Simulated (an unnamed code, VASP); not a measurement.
## TaF3 in VASP and in the unnamed code

```
Ta F
1.0
     4.32223    0.00000    0.00000
    -2.16112    3.74316    0.00000
     0.00000    0.00000    3.04948
Ta F
1 3
Direct
  0.00000 0.00000 0.00000
  0.50000 0.00000 0.00000
  0.00000 0.50000 0.00000
  0.50000 0.50000 0.00000
```

Alike in both runs: functional PBE; k mesh 6 × 6 × 4; occupations gaussian, width 0.1 eV; collinear spin.

The unnamed code relaxed the structure, and its values are those at the end. VASP's run is a single point on that final structure, the one shown.

|  | VASP | unnamed code |
| --- | --- | --- |
| version | VASP 6.6.1 | unnamed code |
| potentials or method | VASP PAW PBE potentials, release 64 (Ta_sv_GW, F) | scalar-relativistic, plane waves, PAW |
| plane-wave cutoff (eV) | 700 | 420 |
| valence electrons in the cell | 34 | 34 |

|  | VASP | unnamed code | unnamed code less VASP |
| --- | --- | --- | --- |
| gap on the k mesh at the Fermi level (eV) | none | none | - |
| pressure (GPa) | -0.6 | 0.0 | +0.61 |
| net moment per atom (μB) | 0.00 | 0.00 | 0.000 |

A gap of «none» marks a metal or a gap that the smearing closes. The unnamed code's warnings: seeded moment not kept.

The k mesh is coarse, so the values compare programs but aren't converged. Neither program's run includes spin-orbit coupling.

How long it took:

- unnamed code: 59 s of wall time on 1 thread of an Arm Neoverse V2, started by `dft run input.yaml --threads 1 --pin off --max-ram 2048MiB --backend cpu --events-out ev --progress --plain --runs-dir out`.

Each time is that of a single run on a host shared with other jobs, which can slow it. The unnamed code's time covers its whole relaxation, of 12 steps. The unnamed code was a development build. These times show the scale of the cost.
